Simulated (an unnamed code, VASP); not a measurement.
# Two plane-wave programs on Au

```
Au
1.0
     2.86261    0.00000    0.00000
     0.00000    2.86261    0.00000
     0.00000    0.00000   24.09670
Au
5
Direct
  0.00000 0.00000 0.33363
  0.50000 0.50000 0.41618
  0.00000 0.00000 0.50000
  0.50000 0.50000 0.58382
  0.00000 0.00000 0.66637
```

Alike in both runs: functional LDA; k mesh 11 × 11 × 1; occupations fermi-dirac, width 0.05 eV; no spin polarisation.

The unnamed code relaxed the structure, and its values are those at the end. VASP's run is a single point on that final structure, the one shown.

```csv
,VASP,unnamed code
version,VASP 6.6.1,unnamed code
potentials or method,"VASP PAW LDA potentials, release 64 (Au)","PAW with the unnamed code's default frozen-core files, scalar-relativistic"
plane-wave cutoff (eV),520,420
valence electrons in the cell,55,95
```

```tsv
	VASP	unnamed code	unnamed code less VASP
rms of the force components (eV/Å)	0.011	0.001	-0.0105
```

LDA's correlation is that of Perdew and Zunger in VASP and of Perdew and Wang (1992) in the unnamed code. VASP's potentials hold 55 valence electrons a cell and the unnamed code's 95, so a difference there can come from the potentials and not from the codes. The unnamed code's warnings: stress scf threshold loose.

Spin-orbit coupling is off throughout.

How long it took:

|  | unnamed code | VASP |
| --- | --- | --- |
| wall time | 27 s | not given |
| run on | 2 threads | 1 core |
| processor | Intel Xeon 6975P-C (Granite Rapids) | Intel Xeon 8259CL |
| launch command | `dft run input.yaml --threads 2 --pin off --max-ram 4096MiB --backend cpu --events-out ev --progress --plain --runs-dir out` | `mpirun -np 1 vasp_std > vasp.out` |

Each run was timed once on a host shared with other jobs, which can slow it. The unnamed code's time covers its whole relaxation, of 4 steps. The unnamed code was a development build. These times show the scale of the cost.
